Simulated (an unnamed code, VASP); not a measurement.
One calculation of TiSi2Ni, two programs

Contents of INCAR:

```
PREC     = Accurate       # precision mode
ENCUT    = 600            # plane-wave cutoff, eV
EDIFF    = 1E-6           # SCF threshold, eV
ISMEAR   = 0              # smearing method
SIGMA    = 0.2            # smearing width, eV
LREAL    = F              # projectors in reciprocal space
LASPH    = T              # aspherical terms in the spheres
NELM     = 120            # most SCF steps
ALGO     = Normal         # electronic algorithm
ISIF     = 2              # what is computed and relaxed
LWAVE    = F              # write WAVECAR
LCHARG   = T              # write CHGCAR
GGA      = PE             # functional
LELF     = T              # ELF
LVHAR    = T            
NBANDS   = 40             # bands
GGA_COMPAT= F
```

File KPOINTS:

```
regular mesh
0
Gamma
  6 4 4
```

POSCAR

```
TiSi2Ni
1.0
   -3.8084829599      0.0000000000      0.0000000000
    0.0000000000      0.0000000000     -4.9870360177
    0.0000000000     -5.5221845290      0.0000000000
Ti Si Ni
2 4 2
Direct
    0.5000000000      0.6140563091      0.9103711957
    0.0000000000      0.1140563091      0.0896288043
    0.0000000000      0.6051795175      0.2291173946
    0.0000000000      0.3967561659      0.6522120336
    0.5000000000      0.8967561659      0.3477879664
    0.5000000000      0.1051795175      0.7708826054
    0.5000000000      0.3840084509      0.3978676660
    0.0000000000      0.8840084509      0.6021323340
```

Input for the unnamed code:

```yaml
crystal:
  lattice:
    - [-3.8084829599, 0.0, 0.0]
    - [0.0, 0.0, -4.9870360177]
    - [0.0, -5.522184529, 0.0]
  atoms:
    - { symbol: Ti, position: [0.5, 0.6140563091, 0.9103711957] }
    - { symbol: Ti, position: [0.0, 0.1140563091, 0.0896288043] }
    - { symbol: Si, position: [0.0, 0.6051795175, 0.2291173946] }
    - { symbol: Si, position: [0.0, 0.3967561659, 0.6522120336] }
    - { symbol: Si, position: [0.5, 0.8967561659, 0.3477879664] }
    - { symbol: Si, position: [0.5, 0.1051795175, 0.7708826054] }
    - { symbol: Ni, position: [0.5, 0.3840084509, 0.397867666] }
    - { symbol: Ni, position: [0.0, 0.8840084509, 0.602132334] }
basis:
  ecutwfc: 420
kpoints:
  mp_grid: { grid: [6, 4, 4] }
hamiltonian:
  xc: pbe
scf:
  occupations: { method: gaussian, width: 0.2 }
  lower_state_search: "off"
output:
  forces: true
  stress: true
  eigenvalues: true
```

Alike in both runs: task single point; functional PBE; k mesh 6 × 4 × 4; occupations gaussian, width 0.2 eV; no spin polarisation.

|  | VASP | unnamed code |
| --- | --- | --- |
| version | VASP 6.6.1 | unnamed code |
| potentials or method | VASP PAW PBE potentials, release 64 (Ti_sv, Si, Ni), cutoff 600 eV | scalar-relativistic, plane waves, PAW |
| valence electrons in the cell | 60 | 76 |

VASP gave:

```
gap on the k mesh at the Fermi level (eV)                     : none
pressure (GPa)                                                : 0.1
traceless stress, the component that is largest in VASP (GPa) : -0.17
rms of the force components (eV/Å)                            : 0.021
```

What did the unnamed code give for the same quantities?

gap on the k mesh at the Fermi level (eV): none; pressure (GPa): 0.1; traceless stress, the component that is largest in VASP (GPa): -0.22; rms of the force components (eV/Å): 0.021.

Atom by atom the forces differ by 0.004 eV/Å (rms over components). A gap of «none» marks a metal or a gap that the smearing closes. The functional is the same, so the differences come from potentials, cutoffs and numerics. VASP's potentials hold 60 valence electrons a cell and the unnamed code's 76, so a difference there can come from the potentials and not from the codes.

Run times:

- unnamed code: 4.5 s of wall time on 4 threads of an Arm Neoverse V1, started by `dft run input.yaml --threads 4 --pin off --max-ram 8192MiB --backend cpu --events-out ev --progress --plain --runs-dir out`.

Each run was timed once on a host shared with other jobs, which can slow it. A time includes anything else that the run computed. The unnamed code was a development build.
